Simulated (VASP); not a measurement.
# SnTeS4 (P2/m) in VASP: a series of runs

SnTeS4 is run at these levels: PBE; tasks: single point.

Everything below comes from runs of VASP 6.6.1. Logs are shortened: lines on timing, memory, paths and dates and some standing lists are left out, and cuts for length are marked.

### Step 1. The cell of the first run

Symmetry: P2/m, No. 10, monoclinic system. The conventional cell has a = 6.514 Å, b = 3.792 Å, c = 6.553 Å, α = 90.00°, β = 90.21°, γ = 90.00°. Within 3.4 Å of Sn (site symmetry 2/m) lie 6 S at 2.60 to 2.61 Å. Within 3.5 Å of Te (site symmetry 2/m) lie 6 S at 2.69 to 2.70 Å. Within 3.4 Å of S (site symmetry m) lie 1 Sn at 2.60 Å and 2 Te at 2.69 Å. Within 3.4 Å of S (site symmetry m) lie 2 Sn at 2.61 Å and 1 Te at 2.70 Å.

### Step 2. Single point, PBE

Contents of INCAR:

```
PREC     = Accurate       # precision mode
ENCUT    = 500            # plane-wave cutoff, eV
EDIFF    = 1E-6           # SCF threshold, eV
ISMEAR   = 0              # smearing method
SIGMA    = 0.15           # smearing width, eV
LREAL    = F              # projectors in reciprocal space
LASPH    = T              # aspherical terms in the spheres
NELM     = 120            # most SCF steps
ALGO     = Normal         # electronic algorithm
ISIF     = 2              # what is computed and relaxed
LWAVE    = F              # write WAVECAR
LCHARG   = F              # write CHGCAR
GGA      = PE             # functional
NBANDS   = 31             # bands
GGA_COMPAT= F
```

Contents of KPOINTS:

```
Automatic mesh
0
Gamma
  2 3 2
```

Contents of POSCAR:

```
SnTeS4
1.0
    6.5139905751      0.0000000000      0.0117032543
    0.0000000000      3.7915002844      0.0000000000
    0.0124706808      0.0000000000      6.5531000253
Sn Te S
1 1 4
Direct
    0.0000000000      0.0000000000      0.0000000000
    0.0000000000      0.5000000000      0.5000000000
    0.7678862239      0.0000000000      0.6788649893
    0.2321137761      0.0000000000      0.3211350107
    0.2276422895      0.5000000000      0.8432565844
    0.7723577105      0.5000000000      0.1567434156
```

Potentials or basis: VASP PAW PBE potentials, release 64 (Sn_d, Te, S).

The run is started by

```console
> cat potpaw_PBE.64/Sn_d/POTCAR potpaw_PBE.64/Te/POTCAR potpaw_PBE.64/S/POTCAR > POTCAR
> mpirun -np 1 vasp_std > vasp.out
```

OUTCAR:

```text
PREC = Accurate
   ENCUT = 500
   EDIFF = 1E-6
   ISMEAR = 0
   LREAL = F
   LASPH = T
   NELM = 120
   ISIF = 2
   GGA = PE

 ion  position               nearest neighbor table
   1  0.000  0.000  0.000-   3 2.60   4 2.60   5 2.61   6 2.61   5 2.61   6 2.61
   2  0.000  0.500  0.500-   3 2.69   4 2.69   3 2.69   4 2.69   5 2.70   6 2.70
   3  0.768  0.000  0.679-   1 2.60   2 2.69   2 2.69
   4  0.232  0.000  0.321-   1 2.60   2 2.69   2 2.69
   5  0.228  0.500  0.843-   1 2.61   1 2.61   2 2.70
   6  0.772  0.500  0.157-   1 2.61   1 2.61   2 2.70

  LATTYP: Found a simple monoclinic cell.
 ALAT       =     6.5140010883
 B/A-ratio  =     0.5820539839
 C/A-ratio  =     1.0060041137
 COS(beta)  =    -0.0036996410

  Lattice vectors:

 A1 = (   6.5139905751,   0.0000000000,   0.0117032543)
 A2 = (   0.0000000000,  -3.7915002844,   0.0000000000)
 A3 = (  -0.0124706808,   0.0000000000,  -6.5531000253)

Analysis of symmetry for initial positions (statically):
=====================================================================
 Subroutine PRICEL returns:
 Original cell was already a primitive cell.

 Routine SETGRP: Setting up the symmetry group for a
 simple monoclinic supercell.

 Subroutine GETGRP returns: Found  4 space group operations
 (whereof  4 operations were pure point group operations)
 out of a pool of  4 trial point group operations.

The static configuration has the point symmetry C_2h.

Analysis of symmetry for dynamics (positions and initial velocities):
=====================================================================
 Subroutine PRICEL returns:
 Original cell was already a primitive cell.

 Routine SETGRP: Setting up the symmetry group for a
 simple monoclinic supercell.

 Subroutine GETGRP returns: Found  4 space group operations
 (whereof  4 operations were pure point group operations)
 out of a pool of  4 trial point group operations.

The dynamic configuration has the point symmetry C_2h.

 Subroutine INISYM returns: Found  4 space group operations
 (whereof  4 operations are pure point group operations),
 and found     1 'primitive' translations

----------------------------------------------------------------------------------------

                                     Primitive cell

  volume of cell :     161.8466

  direct lattice vectors                    reciprocal lattice vectors
     6.513990575  0.000000000  0.011703254     0.153516252  0.000000000 -0.000292145
     0.000000000  3.791500284  0.000000000     0.000000000  0.263747837  0.000000000
     0.012470681  0.000000000  6.553100025    -0.000274166  0.000000000  0.152600054

  length of vectors
     6.514001088  3.791500284  6.553111891     0.153516530  0.263747837  0.152600300

  position of ions in fractional coordinates (direct lattice)
     0.000000000  0.000000000  0.000000000
     1.000000000  0.500000000  0.500000000
     0.767886224  0.000000000  0.678864989
     0.232113776  0.000000000  0.321135011
     0.227642289  0.500000000  0.843256584
     0.772357711  0.500000000  0.156743416

  ion indices of the primitive-cell ions
   primitive index   ion index
                 1           1
                 2           2
                 3           3
                 4           4
                 5           5
                 6           6

----------------------------------------------------------------------------------------

 KPOINTS: Automatic mesh

Automatic generation of k-mesh.
 Grid dimensions read from file:
 generate k-points for:    2    3    2

 Generating k-lattice:

  Cartesian coordinates                     Fractional coordinates (reciprocal lattice)
     0.076758126  0.000000000 -0.000146072     0.500000000  0.000000000 -0.000000000
     0.000000000  0.087915946  0.000000000     0.000000000  0.333333333  0.000000000
    -0.000137083  0.000000000  0.076300027    -0.000000000  0.000000000  0.500000000

  Length of vectors
     0.076758265  0.087915946  0.076300150

  Shift w.r.t. Gamma in fractional coordinates (k-lattice)
     0.000000000  0.000000000  0.000000000

 Subroutine IBZKPT returns following result:
 ===========================================

 Found      8 irreducible k-points:

 Following reciprocal coordinates:
            Coordinates               Weight
  0.000000  0.000000  0.000000      1.000000
  0.500000  0.000000  0.000000      1.000000
  0.000000  0.333333  0.000000      2.000000
  0.500000  0.333333  0.000000      2.000000
  0.000000  0.000000  0.500000      1.000000
  0.500000  0.000000  0.500000      1.000000
  0.000000  0.333333  0.500000      2.000000
  0.500000  0.333333  0.500000      2.000000
   k-points           NKPTS =      8   k-points in BZ     NKDIM =      8   number of bands    NBANDS=     31
   number of dos      NEDOS =    301   number of ions     NIONS =      6
   total plane-waves  NPLWV =  64512
   dimension x,y,z NGX =    48 NGY =   28 NGZ =   48
   dimension x,y,z NGXF=    96 NGYF=   56 NGZF=   96
   ions per type =               1   1   4
   NGX,Y,Z   is equivalent  to a cutoff of  12.25, 12.28, 12.18 a.u.
   NGXF,Y,Z  is equivalent  to a cutoff of  24.50, 24.55, 24.35 a.u.
 SYSTEM =  unknown system
   PREC   = accura    normal or accurate (medium, high low for compatibility)
   ISTART =      0    job   : 0-new  1-cont  2-samecut
   ICHARG =      2    charge: 1-file 2-atom 10-const
   ISPIN  =      1    spin polarized calculation?
   LNONCOLLINEAR =      F non collinear calculations
   LSORBIT =      F    spin-orbit coupling
   LASPH  =      T    aspherical Exc in radial PAW
   ENCUT  =  500.0 eV  36.75 Ry    6.06 a.u.  11.88  6.91 11.95*2*pi/ulx,y,z
   NELM   =    120;   NELMIN=  2; NELMDL= -5     # of ELM steps
   EDIFF  = 0.1E-05   stopping-criterion for ELM
   LREAL  =      F    real-space projection
   EDIFFG = 0.1E-04   stopping-criterion for IOM
   NSW    =      0    number of steps for IOM
   IBRION =     -1    ionic relax: 0-MD 1-quasi-New 2-CG
   NFREE  =      0    steps in history (QN), initial steepest desc. (CG)
   ISIF   =      2    stress and relaxation
   ISYM   =      2    0-nonsym 1-usesym 2-fastsym
   POTIM  = 0.5000    time-step for ionic-motion
   TEBEG  =    0.0;   TEEND  =   0.0 temperature during run
   PSTRESS=    0.0 pullay stress
   NELECT =      44.0000    total number of electrons
   NUPDOWN=      -1.0000    fix difference up-down
   EMIN   =  10.00;   EMAX   =-10.00  energy-range for DOS
   EFERMI =   0.00;   METHOD = LEGACY
   ISMEAR =     0;   SIGMA  =   0.15  broadening in eV -4-tet -1-fermi 0-gaus
   EFERMI_NEDOS =   21; number of points for ismear=-14 and -15
   IALGO  =     38    algorithm
   IMIX   =      4    mixing-type and parameters
     AMIX     =   0.40;   BMIX     =  1.00
     AMIX_MAG =   1.60;   BMIX_MAG =  1.00
  volume/ion in A,a.u.               =      26.97       182.03
  Fermi-wavevector in a.u.,A,eV,Ry     =   1.060534  2.004118 15.302909  1.124732
  Thomas-Fermi vector in A             =   2.195918
   LORBIT       =      0    0 simple, 1 ext, 2 COOP (PROOUT), +10 PAW based schemes
   GGA     = PE    functional components
   LHFCALC =     F    Hartree Fock is set to
   AEXX    =    0.0000 exact exchange contribution
   IVDW    =     0    specifies the selected vdW correction
   LEPSILON=     F    determine dielectric tensor
   LRPA    =     F    only Hartree local field effects (RPA)
 non-spin polarized calculation
 Gauss-broadening in eV      SIGMA  =   0.15
  energy-cutoff  :      500.00
  volume of cell :      161.85
 maximum number of plane-waves:      4132
 NGX is ok and might be reduce to    48

 number of electron      43.9999989 magnetization

 Free energy of the ion-electron system (eV)
  ---------------------------------------------------
  ext. energy  EPLUGINS =         0.00000000
  ---------------------------------------------------
  free energy    TOTEN  =       -24.15264568 eV

  energy without entropy =      -24.15264242  energy(sigma->0) =      -24.15264405

 E-fermi :   4.1104     XC(G=0):  -8.6920

 val. band max:        3.6591584593   @ k =   0.5000   0.3333   0.0000
 cond. band min:       4.5457734167   @ k =   0.0000   0.0000   0.0000
 fundamental gap:      0.8866149574
 Fermi energy:         4.1104395813

 k-point     1 :       0.0000    0.0000    0.0000
  band No.  band energies     occupation
      1     -17.8381      2.00000
      2     -17.7948      2.00000
      3     -17.7806      2.00000
      4     -17.7674      2.00000
      5     -17.7411      2.00000
      6     -10.9432      2.00000
[... 23 lines left out ...]
     30       9.5230      0.00000
     31      10.7496      0.00000

 k-point     2 :       0.5000    0.0000    0.0000
  band No.  band energies     occupation
      1     -17.8381      2.00000
      2     -17.7948      2.00000
      3     -17.7806      2.00000
      4     -17.7674      2.00000
      5     -17.7411      2.00000
      6     -10.9105      2.00000
[... 23 lines left out ...]
     30       9.0969      0.00000
     31      11.4544      0.00000

 k-point     3 :       0.0000    0.3333    0.0000
  band No.  band energies     occupation
      1     -17.8328      2.00000
      2     -17.8203      2.00000
      3     -17.7655      2.00000
      4     -17.7531      2.00000
      5     -17.7486      2.00000
      6     -10.0632      2.00000
[... 23 lines left out ...]
     30      10.0656      0.00000
     31      10.3118      0.00000

 k-point     4 :       0.5000    0.3333    0.0000
  band No.  band energies     occupation
      1     -17.8328      2.00000
      2     -17.8203      2.00000
      3     -17.7654      2.00000
      4     -17.7531      2.00000
      5     -17.7486      2.00000
      6     -10.0324      2.00000
[... 23 lines left out ...]
     30       9.9179      0.00000
     31      10.9271      0.00000

 k-point     5 :       0.0000    0.0000    0.5000
  band No.  band energies     occupation
      1     -17.8380      2.00000
      2     -17.7948      2.00000
      3     -17.7807      2.00000
      4     -17.7671      2.00000
      5     -17.7411      2.00000
      6     -10.6321      2.00000
[... 23 lines left out ...]
     30       9.4385      0.00000
     31      10.3563      0.00000

 k-point     6 :       0.5000    0.0000    0.5000
  band No.  band energies     occupation
      1     -17.8380      2.00000
      2     -17.7948      2.00000
      3     -17.7807      2.00000
      4     -17.7671      2.00000
      5     -17.7411      2.00000
      6     -10.6069      2.00000
[... 23 lines left out ...]
     30       9.6742      0.00000
     31      10.1334      0.00000

 k-point     7 :       0.0000    0.3333    0.5000
  band No.  band energies     occupation
      1     -17.8329      2.00000
      2     -17.8201      2.00000
      3     -17.7653      2.00000
      4     -17.7532      2.00000
      5     -17.7486      2.00000
      6      -9.7501      2.00000
[... 23 lines left out ...]
     30       9.3040      0.00000
     31       9.7673      0.00000

 k-point     8 :       0.5000    0.3333    0.5000
  band No.  band energies     occupation
      1     -17.8330      2.00000
      2     -17.8202      2.00000
      3     -17.7653      2.00000
      4     -17.7533      2.00000
      5     -17.7486      2.00000
      6      -9.7280      2.00000
[... 23 lines left out ...]
     30       9.3743      0.00000
     31       9.3875      0.00000

------------------------ aborting loop because EDIFF is reached ----------------------------------------

  FORCE on cell =-STRESS in cart. coord.  units (eV):
  Direction    XX          YY          ZZ          XY          YZ          ZX
  --------------------------------------------------------------------------------------
  -------------------------------------------------------------------------------------
  Total        0.2187479     -0.0749553     -0.1494271      0.0000000      0.0000000     -0.0038436
  in kB        2.1654636     -0.7420093     -1.4792324      0.0000000      0.0000000     -0.0380495
  external PRESSURE =      -0.0185927 kB  Pullay stress =       0.0000000 kB

 VOLUME and BASIS-vectors are now :
 -----------------------------------------------------------------------------
  energy-cutoff  :      500.00
  volume of cell :      161.85
      direct lattice vectors                 reciprocal lattice vectors
     6.513990575  0.000000000  0.011703254     0.153516252  0.000000000 -0.000292145
     0.000000000  3.791500284  0.000000000     0.000000000  0.263747837  0.000000000
     0.012470681  0.000000000  6.553100025    -0.000274166  0.000000000  0.152600054

 POSITION                                       TOTAL-FORCE (eV/Angst)
 -----------------------------------------------------------------------------------
      0.00000      0.00000      0.00000         0.000000     -0.000000      0.000000
      0.00624      1.89575      3.27655         0.000000     -0.000000      0.000000
      5.01047      0.00000      4.45766        -0.008257     -0.000000     -0.039350
      1.51599      0.00000      2.10715         0.008257     -0.000000      0.039350
      1.49338      1.89575      5.52861         0.023882      0.000000     -0.036295
      5.03309      1.89575      1.03619        -0.023882     -0.000000      0.036295
 -----------------------------------------------------------------------------------
    total drift:                               -0.000000     -0.000000     -0.000000

  FREE ENERGIE OF THE ION-ELECTRON SYSTEM (eV)
  ---------------------------------------------------
  free  energy   TOTEN  =       -24.1526456826 eV

  energy  without entropy=      -24.1526424176  energy(sigma->0) =      -24.15264405
```

It took 34 s on 1 thread of Intel Xeon (Emerald Rapids), shared host; peak memory 0.26 GiB.

What came out:

```
Free energy            : -24.1526 eV
Pressure               : 0.0 GPa
Largest force          : 0.043 eV/Å
Band gap on the k mesh : 0.89 eV (least direct gap 1.17 eV)
```

Forces in eV/Å, atoms in the order of the input:
```
Sn   0.000  0.000  0.000
Te   0.000  0.000  0.000
S   -0.008  0.000 -0.039
S    0.008  0.000  0.039
S    0.024  0.000 -0.036
S   -0.024  0.000  0.036
```

Caveat: the k points lie up to 0.55 Å⁻¹ apart; spin-orbit coupling is left out, which moves the levels of the heavy elements; this functional lacks dispersion, which binds layers or chains, so the pressure and a relaxed spacing across them are unreliable.

### Step 3. Single point, PBE

This run uses another cell than the first one, of 24.38 Å³/atom.

Contents of INCAR:

```
SYSTEM = SnTeS4
  PREC = Accurate
  ENCUT = 500
  EDIFF = 1E-6
  ISMEAR = 0
  SIGMA = 0.15
  LREAL = .False.
  LASPH = .True.
  NELM = 120
  ALGO = Normal
  ISIF = 2
  LWAVE = .False.
  LCHARG = .False.
  GGA = PE
  NBANDS = 31
  GGA_COMPAT = .False.
```

Contents of KPOINTS:

```
regular mesh
0
Gamma
  2 4 2
  0 0 0
```

Contents of POSCAR:

```
SnTeS4
1.0
    5.9500170245      0.0000000000      0.0265688395
    0.0000000000      3.8034136384      0.0000000000
    0.0227306717      0.0000000000      6.4628872113
Sn Te S
1 1 4
Direct
    0.5000000000      0.5000000000      0.5000000000
    0.0000000000      0.0000000000      0.0000000000
    0.2726494539      0.5000000000      0.1378375995
    0.7273505461      0.5000000000      0.8621624005
    0.7530999716      0.0000000000      0.3650665351
    0.2469000284      0.0000000000      0.6349334649
```

Potentials or basis: VASP PAW PBE potentials, release 64 (Sn_d, Te, S).

The run is started by

```console
> cat potpaw_PBE.64/Sn_d/POTCAR potpaw_PBE.64/Te/POTCAR potpaw_PBE.64/S/POTCAR > POTCAR
> mpirun -np 1 vasp_std > vasp.out
```

Run time: 29 s. Hardware: 1 thread of Intel Xeon 8481C, shared host; peak memory 0.27 GiB.

The run converged. Its results:

```
Free energy            : -23.2868 eV
Pressure               : -0.1 GPa
Largest force          : 0.015 eV/Å
Band gap on the k mesh : zero (bands 22 and 23 overlap by 0.21 eV)
```

Forces in eV/Å, atoms in the order of the input:
```
Sn   0.000  0.000  0.000
Te   0.000  0.000  0.000
S    0.007  0.000 -0.008
S   -0.007  0.000  0.008
S   -0.011  0.000  0.011
S    0.011  0.000 -0.011
```

Stress tensor (GPa, compression positive):
```
-0.15  0.00 -0.05
 0.00 -0.01  0.00
-0.05  0.00 -0.27
```

Levels at points of the mesh, in eV from the Fermi level:
```tsv
k point	band 19	band 20	band 21	band 22	band 23	band 24	band 25	band 26
(0.00, 0.00, 0.00)	-1.26	-0.95	-0.75	-0.37	0.76	0.92	1.61	1.79
(0.50, 0.00, 0.00)	-1.39	-1.31	-1.30	-0.36	-0.22	1.45	2.23	2.34
(0.00, 0.50, 0.00)	-1.95	-1.22	-1.17	-0.94	0.68	2.07	3.33	3.40
(0.50, 0.50, 0.00)	-1.64	-1.25	-1.06	-0.18	0.80	1.65	1.73	2.72
(0.00, 0.00, 0.50)	-1.66	-1.29	-1.19	-0.45	0.76	1.74	2.06	2.16
(0.50, 0.00, 0.50)	-1.45	-1.44	-0.98	-0.68	0.71	1.33	2.17	2.40
(0.00, 0.50, 0.50)	-1.82	-1.55	-0.98	-0.23	0.45	0.75	1.46	2.98
(0.50, 0.50, 0.50)	-1.74	-1.31	-0.81	-0.70	0.47	1.70	2.53	3.48
```

Caveat: the k points lie up to 0.53 Å⁻¹ apart; semilocal functionals underestimate gaps, and a narrow one can read as zero; spin-orbit coupling is left out, which moves the levels of the heavy elements.

The gap in the log of VASP goes by the Fermi energy; the results here count the filled bands.